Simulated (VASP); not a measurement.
# Se in VASP: further runs

The runs below take Se through single point, with LDA.

All numbers are computed with VASP 6.6.1; they aren't measurements. Logs are shortened: lines on timing, memory, paths and dates and some standing lists are left out, and cuts for length are marked.

## 1. The cell of the first run

The typed cell holds 3 atoms: a = 4.355 Å, b = 4.336 Å, c = 4.950 Å, α = 89.79°, β = 89.43°, γ = 119.57°.

## 2. Single point, LDA (equal xy, yz and zx shear strains of +1 %)

The input, INCAR:

```
ALGO = Normal ; EDIFF = 1E-6
ENCUT = 520 ; ISIF = 2
ISMEAR = -1 ; LASPH = T
LCHARG = T ; LELF = T
LREAL = F ; LVHAR = T
LWAVE = F ; NBANDS = 16
NELM = 60 ; PREC = Accurate
SIGMA = 0.03
```

The input, KPOINTS:

```
k-points
0
Gamma
  8 8 6
```

The input, POSCAR:

```
Se
1.0
    4.3551696776      0.0217758484      0.0217758484
   -2.1587264009      3.7607996544      0.0079705137
    0.0247472500      0.0247472500      4.9494500000
Se
3
Direct
    0.2170000000      0.0000000000      0.1666666667
    0.0000000000      0.2170000000      0.8333333333
    0.7830000000      0.7830000000      0.5000000000
```

Potentials or basis: VASP PAW LDA potentials, release 64 (Se).

The run is started by

```bash
> cat potpaw_LDA.64/Se/POTCAR > POTCAR
> mpirun -np 1 vasp_std > vasp.out
```

OUTCAR:

```text
EDIFF = 1E-6
   ENCUT = 520
   ISIF = 2
   ISMEAR = -1
   LASPH = T
   LREAL = F
   NELM = 60
   PREC = Accurate

 ion  position               nearest neighbor table
   1  0.217  0.000  0.167-   3 2.31   2 2.32
   2  0.000  0.217  0.833-   1 2.32   3 2.34
   3  0.783  0.783  0.500-   1 2.31   2 2.34

  LATTYP: Found a triclinic cell.
 ALAT       =     4.3741428130
 B/A-ratio  =     0.9913558883
 C/A-ratio  =     1.1315528428
 COS(alpha) =     0.0036852528
 COS(beta)  =     0.0136346634
 COS(gamma) =     0.5000188430

  Lattice vectors:

 A1 = (   2.1964432767,   3.7825755028,   0.0297463621)
 A2 = (  -2.1587264009,   3.7607996544,   0.0079705137)
 A3 = (   0.0247472500,   0.0247472500,   4.9494500000)

Analysis of symmetry for initial positions (statically):
=====================================================================
 Subroutine PRICEL returns:
 Original cell was already a primitive cell.

 Routine SETGRP: Setting up the symmetry group for a
 triclinic supercell.

 Subroutine GETGRP returns: Found  1 space group operations
 (whereof  1 operations were pure point group operations)
 out of a pool of  2 trial point group operations.

The static configuration has the point symmetry C_1 .

Analysis of symmetry for dynamics (positions and initial velocities):
=====================================================================
 Subroutine PRICEL returns:
 Original cell was already a primitive cell.

 Routine SETGRP: Setting up the symmetry group for a
 triclinic supercell.

 Subroutine GETGRP returns: Found  1 space group operations
 (whereof  1 operations were pure point group operations)
 out of a pool of  2 trial point group operations.

The dynamic configuration has the point symmetry C_1 .

 Subroutine INISYM returns: Found  1 space group operations
 (whereof  1 operations are pure point group operations),
 and found     1 'primitive' translations

----------------------------------------------------------------------------------------

                                     Primitive cell

  volume of cell :      81.2953

  direct lattice vectors                    reciprocal lattice vectors
     4.355169678  0.021775848  0.021775848     0.228964035  0.131430843 -0.001801974
[... 83 lines left out ...]
   LNONCOLLINEAR =      F non collinear calculations
   LSORBIT =      F    spin-orbit coupling
   LASPH  =      T    aspherical Exc in radial PAW
   ENCUT  =  520.0 eV  38.22 Ry    6.18 a.u.   8.10  8.06  9.20*2*pi/ulx,y,z
   NELM   =     60;   NELMIN=  2; NELMDL= -5     # of ELM steps
   EDIFF  = 0.1E-05   stopping-criterion for ELM
   LREAL  =      F    real-space projection
   EDIFFG = 0.1E-04   stopping-criterion for IOM
   NSW    =      0    number of steps for IOM
   IBRION =     -1    ionic relax: 0-MD 1-quasi-New 2-CG
   NFREE  =      0    steps in history (QN), initial steepest desc. (CG)
   ISIF   =      2    stress and relaxation
   ISYM   =      2    0-nonsym 1-usesym 2-fastsym
   POTIM  = 0.5000    time-step for ionic-motion
   TEBEG  =    0.0;   TEEND  =   0.0 temperature during run
   PSTRESS=    0.0 pullay stress
   NELECT =      18.0000    total number of electrons
   NUPDOWN=      -1.0000    fix difference up-down
   EMIN   =  10.00;   EMAX   =-10.00  energy-range for DOS
   EFERMI =   0.00;   METHOD = LEGACY
   ISMEAR =    -1;   SIGMA  =   0.03  broadening in eV -4-tet -1-fermi 0-gaus
   EFERMI_NEDOS =   21; number of points for ismear=-14 and -15
   IALGO  =     38    algorithm
   IMIX   =      4    mixing-type and parameters
     AMIX     =   0.40;   BMIX     =  1.00
     AMIX_MAG =   1.60;   BMIX_MAG =  1.00
  volume/ion in A,a.u.               =      27.10       182.87
  Fermi-wavevector in a.u.,A,eV,Ry     =   0.990400  1.871584 13.345845  0.980892
  Thomas-Fermi vector in A             =   2.122067
   LORBIT       =      0    0 simple, 1 ext, 2 COOP (PROOUT), +10 PAW based schemes
   GGA     = CA    functional components
   LHFCALC =     F    Hartree Fock is set to
   AEXX    =    0.0000 exact exchange contribution
   IVDW    =     0    specifies the selected vdW correction
   LEPSILON=     F    determine dielectric tensor
   LRPA    =     F    only Hartree local field effects (RPA)
 non-spin polarized calculation
  energy-cutoff  :      520.00
  volume of cell :       81.30
 maximum number of plane-waves:      2210
   NGX = 17   NGY = 17   NGZ = 19

 number of electron      17.9999996 magnetization

 Free energy of the ion-electron system (eV)
  ---------------------------------------------------
  ext. energy  EPLUGINS =         0.00000000
  ---------------------------------------------------
  free energy    TOTEN  =       -12.25578895 eV

  energy without entropy =      -12.25578894  energy(sigma->0) =      -12.25578895

 E-fermi :   3.2460     XC(G=0):  -9.1795

 val. band max:        2.7668711681   @ k =   0.5000   0.0000   0.5000
 cond. band min:       3.7531127264   @ k =   0.2500   0.3750   0.5000
 fundamental gap:      0.9862415583
 Fermi energy:         3.2460140369

 k-point     1 :       0.0000    0.0000    0.0000
  band No.  band energies     occupation
      1     -13.4324      2.00000
      2      -9.1475      2.00000
      3      -9.0974      2.00000
      4      -1.2740      2.00000
      5      -1.2609      2.00000
      6      -1.0701      2.00000
[... 433 lines left out ...]
      3      -9.2220      2.00000
      4      -2.5431      2.00000
      5      -2.4030      2.00000
      6      -0.2953      2.00000
[... 8 lines left out ...]
     15      10.8708      0.00000
     16      12.2177      0.00000

 [... further k-points ...]

------------------------ aborting loop because EDIFF is reached ----------------------------------------

  FORCE on cell =-STRESS in cart. coord.  units (eV):
  Direction    XX          YY          ZZ          XY          YZ          ZX
  --------------------------------------------------------------------------------------
  -------------------------------------------------------------------------------------
  Total        0.5605357      0.3296447      1.6194841      0.0547769     -0.2663522     -0.1564815
  in kB       11.0471076      6.4966784     31.9169962      1.0795499     -5.2493017     -3.0839579
  external PRESSURE =      16.4869274 kB  Pullay stress =       0.0000000 kB

 VOLUME and BASIS-vectors are now :
 -----------------------------------------------------------------------------
  energy-cutoff  :      520.00
  volume of cell :       81.30
      direct lattice vectors                 reciprocal lattice vectors
     4.355169678  0.021775848  0.021775848     0.228964035  0.131430843 -0.001801974
    -2.158726401  3.760799654  0.007970514    -0.001319137  0.265146498 -0.001319137
     0.024747250  0.024747250  4.949450000    -0.001005237 -0.001005237  0.202052704

 POSITION                                       TOTAL-FORCE (eV/Angst)
 -----------------------------------------------------------------------------------
      0.94920      0.00885      0.82963         1.035444      0.020977     -0.088671
     -0.44782      0.83672      4.12627        -0.499460      0.789335     -0.079182
      1.73219      2.97413      2.49802        -0.535985     -0.810312      0.167853
 -----------------------------------------------------------------------------------
    total drift:                               -0.000035     -0.000012     -0.000018

  FREE ENERGIE OF THE ION-ELECTRON SYSTEM (eV)
  ---------------------------------------------------
  free  energy   TOTEN  =       -12.2557889457 eV

  energy  without entropy=      -12.2557889443  energy(sigma->0) =      -12.25578895
```

stdout:

```text
POSCAR found type information on POSCAR Se
 POSCAR found :  1 types and       3 ions
 scaLAPACK will be used
 LDA part: xc-table for (Slater(with rela. corr.)+CA(PZ))
 , standard interpolation
 POSCAR, INCAR and KPOINTS ok, starting setup
 FFT: planning ... GRIDC
 FFT: planning ... GRID_SOFT
 FFT: planning ... GRID
 WAVECAR not read
 entering main loop
```

It took 2.2 min on 1 thread of Intel Xeon Platinum 8259CL at 2.50GHz (Skylake/Cascade Lake), shared host; peak memory 0.3 GiB.

What came out:

```
Free energy            : -12.2558 eV
Pressure               : 1.6 GPa
Largest force          : 1.039 eV/Å
Band gap on the k mesh : 0.99 eV (least direct gap 1.07 eV)
```

Forces in eV/Å, atoms in the order of the input:
```
Se   1.035  0.021 -0.089
Se  -0.499  0.789 -0.079
Se  -0.536 -0.810  0.168
```

Stress tensor (GPa, compression positive):
```
 1.10  0.11 -0.31
 0.11  0.65 -0.52
-0.31 -0.52  3.19
```

Levels at points of the mesh, in eV from the valence-band top:
```csv
k point,band 5,band 6,band 7,band 8,band 9,band 10,band 11,band 12,band 13,band 14
"(0.00, 0.00, 0.00)",-4.03,-3.84,-2.21,-2.20,-0.41,1.87,2.01,2.35,5.71,6.18
"(0.50, 0.00, 0.00)",-4.87,-3.48,-2.99,-1.98,-1.06,1.95,2.50,4.29,5.18,7.31
"(0.00, 0.50, 0.00)",-4.89,-3.50,-3.05,-1.99,-1.08,1.96,2.51,4.19,5.20,7.37
"(0.50, 0.50, 0.00)",-4.91,-3.52,-3.02,-1.99,-1.10,1.92,2.49,4.26,5.17,7.37
"(0.00, 0.00, 0.50)",-3.53,-3.51,-1.65,-1.57,-1.23,1.17,1.27,1.30,5.99,7.17
"(0.50, 0.00, 0.50)",-4.61,-4.38,-1.90,-1.47,0.00,1.46,2.70,3.08,6.00,7.68
"(0.00, 0.50, 0.50)",-4.63,-4.42,-1.93,-1.45,-0.04,1.43,2.72,3.06,6.05,7.75
"(0.50, 0.50, 0.50)",-4.65,-4.43,-1.94,-1.47,-0.03,1.45,2.71,3.10,6.02,7.73
```

Caveat: the cell differs from its parent crystal (equal xy, yz and zx shear strains of +1 %); forces of over 1 eV/Å act on the atoms, so gaps and moduli don't describe the material at rest.

## 3. Single point, LDA (27.64 Å³/atom)

This run uses another cell than the first one, of 27.64 Å³/atom.

The input, INCAR:

```
SYSTEM = Se
PREC = Accurate
ENCUT = 520
EDIFF = 1E-6
ISMEAR = -1
SIGMA = 0.03
LREAL = .FALSE.
LASPH = .TRUE.
NELM = 80
ALGO = Normal
ISIF = 2
LWAVE = .FALSE.
LCHARG = .FALSE.
NBANDS = 16
```

The input, KPOINTS:

```
regular mesh
0
G
  8 8 6
  0 0 0
```

The input, POSCAR:

```
Se
1.0
    4.3840127015      0.0000000000      0.0000000000
   -2.1920063507      3.7966663700      0.0000000000
    0.0000000000      0.0000000000      4.9822287698
Se
3
Direct
    0.2170000000      0.0000000000      0.1666666667
    0.0000000000      0.2170000000      0.8333333333
    0.7830000000      0.7830000000      0.5000000000
```

Potentials or basis: VASP PAW LDA potentials, release 64 (Se).

The run is started by

```bash
> cat potpaw_LDA.64/Se/POTCAR > POTCAR
> mpirun -np 1 vasp_std > vasp.out
```

OUTCAR:

```text
SYSTEM = Se
   PREC = Accurate
   ENCUT = 520
   EDIFF = 1E-6
   ISMEAR = -1
   LREAL = .FALSE.
   LASPH = .TRUE.
   NELM = 80
   ISIF = 2

 ion  position               nearest neighbor table
   1  0.217  0.000  0.167-   3 2.34   2 2.34
   2  0.000  0.217  0.833-   3 2.34   1 2.34
   3  0.783  0.783  0.500-   2 2.34   1 2.34

  LATTYP: Found a hexagonal cell.
 ALAT       =     4.3840127015
 C/A-ratio  =     1.1364539998

  Lattice vectors:

 A1 = (   4.3840127015,   0.0000000000,   0.0000000000)
 A2 = (  -2.1920063507,   3.7966663700,   0.0000000000)
 A3 = (   0.0000000000,   0.0000000000,   4.9822287698)

Analysis of symmetry for initial positions (statically):
=====================================================================
 Subroutine PRICEL returns:
 Original cell was already a primitive cell.

 Routine SETGRP: Setting up the symmetry group for a
 hexagonal supercell.

 Subroutine GETGRP returns: Found  6 space group operations
 (whereof  2 operations were pure point group operations)
 out of a pool of 24 trial point group operations.

The static configuration has the point symmetry C_2 .
 The point group associated with its full space group is D_3 .

Analysis of symmetry for dynamics (positions and initial velocities):
=====================================================================
 Subroutine PRICEL returns:
 Original cell was already a primitive cell.

 Routine SETGRP: Setting up the symmetry group for a
 hexagonal supercell.

 Subroutine GETGRP returns: Found  6 space group operations
 (whereof  2 operations were pure point group operations)
 out of a pool of 24 trial point group operations.

The dynamic configuration has the point symmetry C_2 .
 The point group associated with its full space group is D_3 .

 Subroutine INISYM returns: Found  6 space group operations
 (whereof  2 operations are pure point group operations),
 and found     1 'primitive' translations

----------------------------------------------------------------------------------------

[... 111 lines left out ...]
   IALGO  =     38    algorithm
   IMIX   =      4    mixing-type and parameters
     AMIX     =   0.40;   BMIX     =  1.00
     AMIX_MAG =   1.60;   BMIX_MAG =  1.00
  volume/ion in A,a.u.               =      27.64       186.54
  Fermi-wavevector in a.u.,A,eV,Ry     =   0.983859  1.859225 13.170158  0.967979
  Thomas-Fermi vector in A             =   2.115049
   LORBIT       =      0    0 simple, 1 ext, 2 COOP (PROOUT), +10 PAW based schemes
   GGA     = CA    functional components
   LHFCALC =     F    Hartree Fock is set to
   AEXX    =    0.0000 exact exchange contribution
   IVDW    =     0    specifies the selected vdW correction
   LEPSILON=     F    determine dielectric tensor
   LRPA    =     F    only Hartree local field effects (RPA)
 non-spin polarized calculation
  energy-cutoff  :      520.00
  volume of cell :       82.93
 maximum number of plane-waves:      2252
 NGX is ok and might be reduce to    36

 number of electron      18.0000000 magnetization

 Free energy of the ion-electron system (eV)
  ---------------------------------------------------
  ext. energy  EPLUGINS =         0.00000000
  ---------------------------------------------------
  free energy    TOTEN  =       -12.26806610 eV

  energy without entropy =      -12.26806610  energy(sigma->0) =      -12.26806610

 E-fermi :   3.0237     XC(G=0):  -9.0978

 val. band max:        2.5328238456   @ k =   0.5000   0.0000   0.5000
 cond. band min:       3.5267964404   @ k =   0.3750   0.2500   0.5000
 fundamental gap:      0.9939725947
 Fermi energy:         3.0237223216

 k-point     1 :       0.0000    0.0000    0.0000
  band No.  band energies     occupation
      1     -13.4706      2.00000
      2      -9.2730      2.00000
      3      -9.2730      2.00000
      4      -1.4124      2.00000
      5      -1.4124      2.00000
      6      -1.1913      2.00000
[... 433 lines left out ...]
      3      -8.6519      2.00000
      4      -2.7609      2.00000
      5      -2.5054      2.00000
      6      -0.8070      2.00000
[... 8 lines left out ...]
     15      11.0009      0.00000
     16      11.9529      0.00000

 [... further k-points ...]
[... 5 lines left out ...]
  --------------------------------------------------------------------------------------
  -------------------------------------------------------------------------------------
  Total       -0.0394871     -0.0394871      0.7354851     -0.0000000      0.0000000      0.0000000
  in kB       -0.7629000     -0.7629000     14.2097531     -0.0000000      0.0000000      0.0000000
  external PRESSURE =       4.2279844 kB  Pullay stress =       0.0000000 kB

 VOLUME and BASIS-vectors are now :
 -----------------------------------------------------------------------------
  energy-cutoff  :      520.00
  volume of cell :       82.93
      direct lattice vectors                 reciprocal lattice vectors
     4.384012701  0.000000000  0.000000000     0.228101529  0.131694479  0.000000000
    -2.192006351  3.796666370  0.000000000     0.000000000  0.263388958  0.000000000
     0.000000000  0.000000000  4.982228770     0.000000000  0.000000000  0.200713385

 POSITION                                       TOTAL-FORCE (eV/Angst)
 -----------------------------------------------------------------------------------
      0.95133      0.00000      0.83037         0.740866      0.000000      0.000000
     -0.47567      0.82388      4.15186        -0.370433      0.641609     -0.000000
      1.71634      2.97279      2.49111        -0.370433     -0.641609     -0.000000
 -----------------------------------------------------------------------------------
    total drift:                                0.000000      0.000001      0.000000

  FREE ENERGIE OF THE ION-ELECTRON SYSTEM (eV)
  ---------------------------------------------------
  free  energy   TOTEN  =       -12.2680660993 eV

  energy  without entropy=      -12.2680660975  energy(sigma->0) =      -12.26806610
```

OSZICAR:

```text
N       E                     dE             d eps       ncg     rms          rms(c)
DAV:   1     0.800321159406E+02    0.80032E+02   -0.71236E+03  1600   0.929E+02
DAV:   2    -0.698981208173E+01   -0.87022E+02   -0.82735E+02  2144   0.152E+02
DAV:   3    -0.123587056294E+02   -0.53689E+01   -0.53491E+01  1992   0.432E+01
DAV:   4    -0.123992017074E+02   -0.40496E-01   -0.40489E-01  2120   0.441E+00
DAV:   5    -0.123994997390E+02   -0.29803E-03   -0.29803E-03  2040   0.371E-01    0.762E+00
DAV:   6    -0.123052242728E+02    0.94275E-01   -0.43194E-02  1992   0.121E+00    0.467E+00
DAV:   7    -0.122690922579E+02    0.36132E-01   -0.82392E-02  1816   0.161E+00    0.209E-01
DAV:   8    -0.122680385699E+02    0.10537E-02   -0.92664E-03  1928   0.583E-01    0.102E-01
DAV:   9    -0.122680647474E+02   -0.26178E-04   -0.30487E-04  2152   0.106E-01    0.300E-02
DAV:  10    -0.122680655382E+02   -0.79074E-06   -0.19702E-05  2024   0.276E-02    0.662E-03
DAV:  11    -0.122680660993E+02   -0.56116E-06   -0.35820E-06  2032   0.104E-02
   1 F= -.12268066E+02 E0= -.12268066E+02  d E =-.178211E-08
```

Run time: 57 s. Hardware: 1 thread of Intel Xeon 8481C, shared host; peak memory 0.2 GiB.

Results:

| Property | Result |
| --- | --- |
| Free energy | -12.2681 eV |
| Pressure | 0.4 GPa |
| Largest force | 0.741 eV/Å |
| Band gap on the k mesh | 0.99 eV (least direct gap 1.05 eV) |

Forces on the atoms (eV/Å):
```
Se   0.741  0.000  0.000
Se  -0.370  0.642  0.000
Se  -0.370 -0.642  0.000
```

Stress tensor (GPa, compression positive):
```
-0.08  0.00  0.00
 0.00 -0.08  0.00
 0.00  0.00  1.42
```

(Continued in part 2 of 2.)
